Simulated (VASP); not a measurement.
# SiO2 in VASP: further runs, part 2 of 2

VASP 6.6.1. Earlier steps stand in the parts before.

### 3 Single point, PBEsol

INCAR reads:

```
SYSTEM = SiO2
ALGO = Normal ; EDIFF = 1E-6
ENCUT = 600 ; GGA = PS
GGA_COMPAT = .False. ; ISIF = 2
ISMEAR = 0 ; LASPH = .True.
LCHARG = .False. ; LREAL = .False.
LWAVE = .False. ; NBANDS = 34
NELM = 120 ; PREC = Accurate
SIGMA = 0.02
```

KPOINTS reads:

```
k-points
0
Gamma
  6 6 6
  0 0 0
```

POSCAR reads:

```
SiO2
1.0
    3.9972591625      2.3078186535      2.6207600033
   -3.9972591625      2.3078186535      2.6207600033
    0.0000000000     -4.6156373070      2.6207600033
Si O
3 6
Direct
    0.7148240448      0.2851759552      0.5000000000
    0.5000000000      0.7148240448      0.2851759552
    0.2851759552      0.5000000000      0.7148240448
    0.3089712525      0.6910287475      0.5000000000
    0.5000000000      0.3089712525      0.6910287475
    0.6910287475      0.5000000000      0.3089712525
    0.0000000000      0.3336112392      0.6663887608
    0.6663887608      0.0000000000      0.3336112392
    0.3336112392      0.6663887608      0.0000000000
```

Potentials or basis: VASP PAW PBE potentials, release 64 (Si, O).

Run with:

```console
$ cat potpaw_PBE.64/Si/POTCAR potpaw_PBE.64/O/POTCAR > POTCAR
$ mpirun -np 1 vasp_std > vasp.out
```

OUTCAR:

```text
SYSTEM = SiO2
   EDIFF = 1E-6
   ENCUT = 600
   GGA = PS
   ISIF = 2
   ISMEAR = 0
   LASPH = .True.
   LREAL = .False.
   NELM = 120
   PREC = Accurate

 ion  position               nearest neighbor table
   1  0.715  0.285  0.500-   7 1.62   8 1.62   5 1.63   6 1.63   2 2.97   3 2.97   3 3.09   2 3.09

   2  0.500  0.715  0.285-   8 1.62   9 1.62   6 1.63   4 1.63   1 2.97   3 2.97   1 3.09   3 3.09

   3  0.285  0.500  0.715-   7 1.62   9 1.62   5 1.63   4 1.63   1 2.97   2 2.97   1 3.09   2 3.09

   4  0.309  0.691  0.500-   2 1.63   3 1.63
   5  0.500  0.309  0.691-   3 1.63   1 1.63
   6  0.691  0.500  0.309-   2 1.63   1 1.63
[... 1107 lines left out ...]
  external PRESSURE =       3.1038209 kB  Pullay stress =       0.0000000 kB

 VOLUME and BASIS-vectors are now :
 -----------------------------------------------------------------------------
  energy-cutoff  :      600.00
  volume of cell :      145.06
      direct lattice vectors                 reciprocal lattice vectors
     3.997259162  2.307818654  2.620760003     0.125085710  0.072218268  0.127189568
    -3.997259162  2.307818654  2.620760003    -0.125085710  0.072218268  0.127189568
     0.000000000 -4.615637307  2.620760003     0.000000000 -0.144436537  0.127189568

 POSITION                                       TOTAL-FORCE (eV/Angst)
 -----------------------------------------------------------------------------------
      1.71741      0.00000      3.93114         0.070086      0.000000     -0.000000
     -0.85871      1.48732      3.93114        -0.035043      0.060696      0.000000
     -0.85871     -1.48732      3.93114        -0.035043     -0.060696      0.000000
     -1.52718      0.00000      3.93114        -0.028644      0.000000      0.000000
      0.76359     -1.32258      3.93114         0.014322     -0.024806      0.000000
      0.76359      1.32258      3.93114         0.014322      0.024806      0.000000
     -1.33353     -2.30589      2.62076         0.005374     -0.009308      0.000000
      2.66373     -0.00192      2.62076         0.005374      0.009308      0.000000
     -1.33020      2.30782      2.62076        -0.010747     -0.000000     -0.000000
 -----------------------------------------------------------------------------------
    total drift:                                0.000000     -0.000000      0.000000

  FREE ENERGIE OF THE ION-ELECTRON SYSTEM (eV)
  ---------------------------------------------------
  free  energy   TOTEN  =       -73.8161246759 eV

  energy  without entropy=      -73.8161246759  energy(sigma->0) =      -73.81612468
```

OSZICAR:

```text
N       E                     dE             d eps       ncg     rms          rms(c)
DAV:   1     0.332081250927E+03    0.33208E+03   -0.26010E+04  2176   0.142E+03
DAV:   2    -0.552311049378E+02   -0.38731E+03   -0.36949E+03  2862   0.310E+02
DAV:   3    -0.823072317036E+02   -0.27076E+02   -0.26925E+02  2716   0.875E+01
DAV:   4    -0.826808049692E+02   -0.37357E+00   -0.37309E+00  2752   0.114E+01
DAV:   5    -0.826873500141E+02   -0.65450E-02   -0.65418E-02  2752   0.149E+00    0.245E+01
DAV:   6    -0.739555297631E+02    0.87318E+01   -0.32002E+01  2480   0.295E+01    0.121E+01
DAV:   7    -0.738558418989E+02    0.99688E-01   -0.97257E-01  2750   0.469E+00    0.444E+00
DAV:   8    -0.738054365391E+02    0.50405E-01   -0.59400E-02  2744   0.177E+00    0.155E+00
DAV:   9    -0.738093653977E+02   -0.39289E-02   -0.25444E-02  2568   0.105E+00    0.350E-01
DAV:  10    -0.738151195083E+02   -0.57541E-02   -0.42129E-03  2376   0.330E-01    0.110E-01
DAV:  11    -0.738160554061E+02   -0.93590E-03   -0.13251E-03  2560   0.227E-01    0.530E-02
DAV:  12    -0.738160963823E+02   -0.40976E-04   -0.79582E-05  2760   0.541E-02    0.343E-02
DAV:  13    -0.738161239806E+02   -0.27598E-04   -0.53964E-05  2536   0.441E-02    0.118E-02
DAV:  14    -0.738161239569E+02    0.23651E-07   -0.10105E-05  2792   0.197E-02    0.234E-03
DAV:  15    -0.738161246759E+02   -0.71900E-06   -0.11977E-06  1848   0.790E-03
   1 F= -.73816125E+02 E0= -.73816125E+02  d E =-.332663E-22
```

stdout:

```text
POSCAR found type information on POSCAR SiO
 POSCAR found :  2 types and       9 ions
 scaLAPACK will be used
 -----------------------------------------------------------------------------
|                                                                             |
|                                                                             |
|     You enforced a specific xc type in the INCAR file but a different       |
|     I HOPE YOU KNOW WHAT YOU ARE DOING!                                     |
|                                                                             |
 -----------------------------------------------------------------------------

 LDA part: xc-table for (Slater+PW92), standard interpolation
 POSCAR, INCAR and KPOINTS ok, starting setup
 FFT: planning ... GRIDC
 FFT: planning ... GRID_SOFT
 FFT: planning ... GRID
 WAVECAR not read
 entering main loop
```

Wall time 3.1 min (1 thread of Oxide Virtual Turin-like, shared host); peak memory 0.3 GiB.

What came out:

```yaml
Free_energy: -73.8161 eV
Pressure: 0.3 GPa
Largest_force: 0.070 eV/Å
Band_gap_on_the_k_mesh: 5.66 eV
```

Forces in eV/Å, atoms in the order of the input:
```
Si   0.070  0.000  0.000
Si  -0.035  0.061  0.000
Si  -0.035 -0.061  0.000
O   -0.029  0.000  0.000
O    0.014 -0.025  0.000
O    0.014  0.025  0.000
O    0.005 -0.009  0.000
O    0.005  0.009  0.000
O   -0.011  0.000  0.000
```

Caveat: the PAW data sets were made with another functional, which shifts forces and pressure a little. A k mesh can miss the band edges.

### 4 Single point, PBEsol (uniaxial strain along c: -3.0 %, then relaxed in part)

INCAR reads:

```
SYSTEM = SiO2
PREC     = Accurate       ! precision mode
ENCUT    = 600            ! plane-wave cutoff, eV
EDIFF    = 1E-6           ! SCF threshold, eV
ISMEAR   = 0              ! smearing method
SIGMA    = 0.02           ! smearing width, eV
LREAL    = .False.        ! projectors in reciprocal space
LASPH    = .True.         ! aspherical terms in the spheres
NELM     = 120            ! most SCF steps
ALGO     = Normal         ! electronic algorithm
ISIF     = 2              ! what is computed and relaxed
LWAVE    = .False.        ! write WAVECAR
LCHARG   = .False.        ! write CHGCAR
GGA      = PS             ! functional
NBANDS   = 34             ! bands
GGA_COMPAT= .False.
```

KPOINTS reads:

```
regular mesh
0
Gamma
  6 6 6
  0 0 0
```

POSCAR reads:

```
SiO2
1.0
    4.0179281897      2.2971745664      2.6469464303
   -4.0179281897      2.2971745664      2.6469464303
    0.0000000000     -4.4765774269      2.5431773596
Si O
3 6
Direct
    0.7147880659      0.2852119341      0.5000000000
    0.5051522390      0.7184277868      0.2859366899
    0.2815722132      0.4948477610      0.7140633101
    0.3088161393      0.6911838607      0.5000000000
    0.4950009755      0.3040530127      0.6913679219
    0.6959469873      0.5049990245      0.3086320781
   -0.0021752840      0.3304777152      0.6708964396
    0.6695222848      0.0021752840      0.3291035604
    0.3313763788      0.6686236212      0.0000000000
```

Run with:

```console
$ cat potpaw_PBE.64/Si/POTCAR potpaw_PBE.64/O/POTCAR > POTCAR
$ mpirun -np 1 vasp_std > vasp.out
```

It took 11 min on 1 thread of Oxide Virtual Turin-like, shared host; peak memory 0.43 GiB.

It converged, with:

| Property | Result |
| --- | --- |
| Free energy | -73.7572 eV |
| Pressure | 1.6 GPa |
| Largest force | 0.071 eV/Å |
| Band gap on the k mesh | 5.60 eV |

Forces in eV/Å, atoms in the order of the input:
```
Si   0.069  0.000  0.000
Si  -0.030  0.063  0.012
Si  -0.030 -0.063 -0.012
O   -0.033  0.000  0.000
O    0.013 -0.026 -0.001
O    0.013  0.026  0.001
O    0.006 -0.010  0.001
O    0.006  0.010 -0.001
O   -0.014  0.000  0.000
```

Stress tensor (GPa, compression positive):
```
 0.13  0.00  0.00
 0.00  2.72 -1.83
 0.00 -1.83  2.07
```

Levels at points of the mesh, in eV from the valence-band top:
```tsv
k point	band 21	band 22	band 23	band 24	band 25	band 26	band 27	band 28
(0.00, 0.00, 0.00)	-0.96	-0.49	-0.38	0.00	5.60	9.06	9.15	9.16
(0.50, 0.00, 0.00)	-0.98	-0.87	-0.33	-0.06	7.16	7.79	8.77	9.55
(0.50, 0.50, 0.00)	-1.07	-0.87	-0.53	-0.08	7.90	8.66	8.69	9.03
(0.00, 0.00, 0.50)	-1.00	-0.91	-0.42	-0.15	7.15	7.85	8.60	9.20
(0.50, 0.00, 0.50)	-1.07	-0.90	-0.55	-0.25	7.89	8.47	8.82	8.97
(0.50, 0.50, 0.50)	-1.10	-1.09	-0.88	-0.87	8.73	9.00	9.30	9.32
```

Caveat: the cell differs from its parent crystal (uniaxial strain along c: -3.0 %, then relaxed in part); the PAW data sets were made with another functional, which shifts forces and pressure a little.

### 5 Single point, PBEsol

This run uses another cell than the first one, of 15.80 Å³/atom.

INCAR reads:

```
ALGO = Normal
EDIFF = 1E-6
ENCUT = 600
GGA = PS
GGA_COMPAT = F
ISIF = 2
ISMEAR = 0
LASPH = T
LCHARG = F
LREAL = F
LWAVE = F
NBANDS = 34
NELM = 120
PREC = Accurate
SIGMA = 0.02
```

KPOINTS reads:

```
k-points
0
Gamma
  6 6 6
```

POSCAR is that of step 4.

Potentials or basis: VASP PAW PBE potentials, release 64 (Si, O).

Run with:

```console
$ cat potpaw_PBE.64/Si/POTCAR potpaw_PBE.64/O/POTCAR > POTCAR
$ mpirun -np 1 vasp_std > vasp.out
```

OUTCAR:

```text
EDIFF = 1E-6
   ENCUT = 600
   GGA = PS
   ISIF = 2
   ISMEAR = 0
   LASPH = T
   LREAL = F
   NELM = 120
   PREC = Accurate

 ion  position               nearest neighbor table
   1  0.715  0.285  0.500-   7 1.62   8 1.62   5 1.63   6 1.63   2 2.97   3 2.97   3 3.08   2 3.08

   2  0.505  0.718  0.286-   9 1.60   8 1.62   4 1.62   6 1.63   3 2.95   1 2.97   3 3.05   1 3.08

   3  0.282  0.495  0.714-   9 1.60   7 1.62   4 1.62   5 1.63   2 2.95   1 2.97   2 3.05   1 3.08

   4  0.309  0.691  0.500-   2 1.62   3 1.62
   5  0.495  0.304  0.691-   1 1.63   3 1.63
   6  0.696  0.505  0.309-   1 1.63   2 1.63
   7  0.998  0.330  0.671-   3 1.62   1 1.62
   8  0.670  0.002  0.329-   2 1.62   1 1.62
   9  0.331  0.669  0.000-   2 1.60   3 1.60

  LATTYP: Found a base centered monoclinic cell.
 ALAT       =     7.0095182127
 B/A-ratio  =     1.1464206434
 C/A-ratio  =     0.7345074214
 COS(beta)  =    -0.1968380711

  Lattice vectors:

 A1 = (   4.0179281897,   2.2971745664,   2.6469464303)
 A2 = (  -4.0179281897,   2.2971745664,   2.6469464303)
 A3 = (   0.0000000000,  -4.4765774269,   2.5431773596)

Analysis of symmetry for initial positions (statically):
=====================================================================
 Subroutine PRICEL returns:
 Original cell was already a primitive cell.

 Routine SETGRP: Setting up the symmetry group for a
 base centered monoclinic supercell.

 Subroutine GETGRP returns: Found  2 space group operations
 (whereof  2 operations were pure point group operations)
 out of a pool of  4 trial point group operations.

The static configuration has the point symmetry C_2 .

Analysis of symmetry for dynamics (positions and initial velocities):
=====================================================================
 Subroutine PRICEL returns:
 Original cell was already a primitive cell.

 Routine SETGRP: Setting up the symmetry group for a
 base centered monoclinic supercell.

 Subroutine GETGRP returns: Found  2 space group operations
 (whereof  2 operations were pure point group operations)
 out of a pool of  4 trial point group operations.

The dynamic configuration has the point symmetry C_2 .

 Subroutine INISYM returns: Found  2 space group operations
 (whereof  2 operations are pure point group operations),
 and found     1 'primitive' translations

----------------------------------------------------------------------------------------

                                     Primitive cell

  volume of cell :     142.1654

  direct lattice vectors                    reciprocal lattice vectors
     4.017928190  2.297174566  2.646946430     0.124442244  0.071876160  0.126518583
    -4.017928190  2.297174566  2.646946430    -0.124442244  0.071876160  0.126518583
     0.000000000 -4.476577427  2.543177360     0.000000000 -0.149617836  0.129847088

  length of vectors
     5.331705481  5.331705481  5.148543147     0.191465418  0.191465418  0.198105434

  position of ions in fractional coordinates (direct lattice)
     0.714788066  0.285211934  0.500000000
     0.505152239  0.718427787  0.285936690
     0.281572213  0.494847761  0.714063310
     0.308816139  0.691183861  0.500000000
[... 68 lines left out ...]
 -0.333333  0.166667  0.166667      4.000000
 -0.166667  0.166667  0.166667      4.000000
 [... further k-points ...]
   k-points           NKPTS =     68   k-points in BZ     NKDIM =     68   number of bands    NBANDS=     34
   number of dos      NEDOS =    301   number of ions     NIONS =      9
   total plane-waves  NPLWV =  96768
   dimension x,y,z NGX =    48 NGY =   48 NGZ =   42
   dimension x,y,z NGXF=    96 NGYF=   96 NGZF=   84
   ions per type =               3   6
   NGX,Y,Z   is equivalent  to a cutoff of  14.97, 14.97, 13.56 a.u.
   NGXF,Y,Z  is equivalent  to a cutoff of  29.93, 29.93, 27.12 a.u.
 SYSTEM =  unknown system
   PREC   = accura    normal or accurate (medium, high low for compatibility)
   ISTART =      0    job   : 0-new  1-cont  2-samecut
   ICHARG =      2    charge: 1-file 2-atom 10-const
   ISPIN  =      1    spin polarized calculation?
   LNONCOLLINEAR =      F non collinear calculations
   LSORBIT =      F    spin-orbit coupling
   LASPH  =      T    aspherical Exc in radial PAW
   ENCUT  =  600.0 eV  44.10 Ry    6.64 a.u.  10.65 10.65 10.28*2*pi/ulx,y,z
   NELM   =    120;   NELMIN=  2; NELMDL= -5     # of ELM steps
   EDIFF  = 0.1E-05   stopping-criterion for ELM
   LREAL  =      F    real-space projection
   EDIFFG = 0.1E-04   stopping-criterion for IOM
   NSW    =      0    number of steps for IOM
   IBRION =     -1    ionic relax: 0-MD 1-quasi-New 2-CG
   NFREE  =      0    steps in history (QN), initial steepest desc. (CG)
   ISIF   =      2    stress and relaxation
   ISYM   =      2    0-nonsym 1-usesym 2-fastsym
   POTIM  = 0.5000    time-step for ionic-motion
   TEBEG  =    0.0;   TEEND  =   0.0 temperature during run
   PSTRESS=    0.0 pullay stress
   NELECT =      48.0000    total number of electrons
   NUPDOWN=      -1.0000    fix difference up-down
   EMIN   =  10.00;   EMAX   =-10.00  energy-range for DOS
   EFERMI =   0.00;   METHOD = LEGACY
   ISMEAR =     0;   SIGMA  =   0.02  broadening in eV -4-tet -1-fermi 0-gaus
   EFERMI_NEDOS =   21; number of points for ismear=-14 and -15
   IALGO  =     38    algorithm
   IMIX   =      4    mixing-type and parameters
     AMIX     =   0.40;   BMIX     =  1.00
     AMIX_MAG =   1.60;   BMIX_MAG =  1.00
  volume/ion in A,a.u.               =      15.80       106.60
  Fermi-wavevector in a.u.,A,eV,Ry     =   1.139963  2.154217 17.680970  1.299515
  Thomas-Fermi vector in A             =   2.276665
   LORBIT       =      0    0 simple, 1 ext, 2 COOP (PROOUT), +10 PAW based schemes
   GGA     = PS    functional components
   LHFCALC =     F    Hartree Fock is set to
   AEXX    =    0.0000 exact exchange contribution
   IVDW    =     0    specifies the selected vdW correction
   LEPSILON=     F    determine dielectric tensor
   LRPA    =     F    only Hartree local field effects (RPA)
 non-spin polarized calculation
 Gauss-broadening in eV      SIGMA  =   0.02
  energy-cutoff  :      600.00
  volume of cell :      142.17
 maximum number of plane-waves:      4766
 NGX is ok and might be reduce to    48
   NGX = 21   NGY = 21   NGZ = 21

 number of electron      47.9999999 magnetization

 Free energy of the ion-electron system (eV)
  ---------------------------------------------------
  ext. energy  EPLUGINS =         0.00000000
  ---------------------------------------------------
  free energy    TOTEN  =       -73.75722665 eV

  energy without entropy =      -73.75722665  energy(sigma->0) =      -73.75722665

 E-fermi :  -0.6183     XC(G=0):  -7.9554

 val. band max:       -0.7461549399   @ k =   0.0000   0.0000   0.0000
 cond. band min:       4.8513332864   @ k =   0.0000   0.0000   0.0000
 fundamental gap:      5.5974882263
 Fermi energy:        -0.6183118155

 k-point     1 :       0.0000    0.0000    0.0000
  band No.  band energies     occupation
      1     -20.1121      2.00000
      2     -18.5668      2.00000
      3     -18.4982      2.00000
      4     -18.1017      2.00000
      5     -17.9737      2.00000
      6     -17.8944      2.00000
[... 877 lines left out ...]
     33      10.3240      0.00000
     34      10.6220      0.00000

 [... further k-points ...]

------------------------ aborting loop because EDIFF is reached ----------------------------------------

  FORCE on cell =-STRESS in cart. coord.  units (eV):
  Direction    XX          YY          ZZ          XY          YZ          ZX
  --------------------------------------------------------------------------------------
  -------------------------------------------------------------------------------------
  Total        0.1117814      2.4093744      1.8355107      0.0000000     -1.6244910      0.0000000
  in kB        1.2597555     27.1531942     20.6858581      0.0000000    -18.3077065      0.0000000
  external PRESSURE =      16.3662693 kB  Pullay stress =       0.0000000 kB

 VOLUME and BASIS-vectors are now :
 -----------------------------------------------------------------------------
  energy-cutoff  :      600.00
  volume of cell :      142.17
      direct lattice vectors                 reciprocal lattice vectors
     4.017928190  2.297174566  2.646946430     0.124442244  0.071876160  0.126518583
    -4.017928190  2.297174566  2.646946430    -0.124442244  0.071876160  0.126518583
     0.000000000 -4.476577427  2.543177360     0.000000000 -0.149617836  0.129847088

 POSITION                                       TOTAL-FORCE (eV/Angst)
 -----------------------------------------------------------------------------------
      1.72601      0.05889      3.91854         0.069423      0.000000     -0.000000
     -0.85693      1.53076      3.96594        -0.030177      0.063114      0.011919
     -0.85693     -1.41299      3.87113        -0.030177     -0.063114     -0.011919
     -1.53633      0.05889      3.91854        -0.033309     -0.000000     -0.000000
      0.76722     -1.25940      3.87332         0.012549     -0.026024     -0.001162
      0.76722      1.37717      3.96375         0.012549      0.026024      0.001162
      2.68135      0.04802      5.22215         0.006369     -0.009611      0.001420
      2.68135      0.06975      2.61492         0.006369      0.009611     -0.001420
     -1.35504      2.29717      2.64695        -0.013597     -0.000000     -0.000000
 -----------------------------------------------------------------------------------
    total drift:                                0.000845      0.000000     -0.000000

  FREE ENERGIE OF THE ION-ELECTRON SYSTEM (eV)
  ---------------------------------------------------
  free  energy   TOTEN  =       -73.7572266534 eV

  energy  without entropy=      -73.7572266534  energy(sigma->0) =      -73.75722665
```

Wall time 11 min (1 thread of Oxide Virtual Turin-like, shared host); peak memory 0.43 GiB.

Results:

```
Free energy            : -73.7572 eV
Pressure               : 1.6 GPa
Largest force          : 0.071 eV/Å
Band gap on the k mesh : 5.60 eV
```

Forces in eV/Å, atoms in the order of the input:
```
Si   0.069  0.000  0.000
Si  -0.030  0.063  0.012
Si  -0.030 -0.063 -0.012
O   -0.033  0.000  0.000
O    0.013 -0.026 -0.001
O    0.013  0.026  0.001
O    0.006 -0.010  0.001
O    0.006  0.010 -0.001
O   -0.014  0.000  0.000
```

Caveat: the PAW data sets were made with another functional, which shifts forces and pressure a little.
